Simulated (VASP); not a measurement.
Input of a VASP 6.6.1 run:

File INCAR:

```
PREC = Accurate ; ENCUT = 520
EDIFF = 1E-6 ; ISMEAR = 0
SIGMA = 0.1 ; LREAL = F
LASPH = T ; NELM = 100
ALGO = Normal ; ISIF = 2
LWAVE = F ; LCHARG = T
GGA = PE ; LELF = T
LVHAR = T ; NBANDS = 32
```

File KPOINTS:

```
regular mesh
0
Gamma
  4 4 2
```

Contents of POSCAR:

```
K2Hf3
1.0
    3.9520470600      0.0000000000      0.0000000000
    0.0000000000      3.9520470600      0.0000000000
    0.0000000000      0.0000000000      9.2357184500
K Hf
2 3
Direct
    0.0000000000      0.0000000000      0.0000000000
    0.0000000000      0.0000000000      0.5000000000
    0.5000000000      0.5000000000      0.0000000000
    0.0000000000      0.5000000000      0.7179726400
    0.5000000000      0.0000000000      0.2820273600
```

Potentials or basis: VASP PAW PBE potentials, release 64 (K_sv, Hf_pv).

The run is started by

```console
$ cat potpaw_PBE.64/K_sv/POTCAR potpaw_PBE.64/Hf_pv/POTCAR > POTCAR
$ mpirun -np 1 vasp_std > vasp.out
```

**Question.** What does it give for the band gap on the k mesh?

**Answer.** Zero (bands 24 and 25 overlap by 0.26 eV).

**Question.** Estimate the pressure.

**Answer.** 3.6 GPa.

Stress tensor (GPa, compression positive):
```
3.98 0.00 0.00
0.00 3.98 0.00
0.00 0.00 2.86
```

Caveat: the k points lie up to 0.40 Å⁻¹ apart; spin-orbit coupling is left out, which moves the levels of the heavy elements; forces of over 1 eV/Å act on the atoms, so gaps and moduli don't describe the material at rest.

Time and hardware: the PBE single point behind this (5 atoms in its input) took 77 s of wall time on one MPI rank of Intel Xeon 8259CL. The host was shared with other jobs.
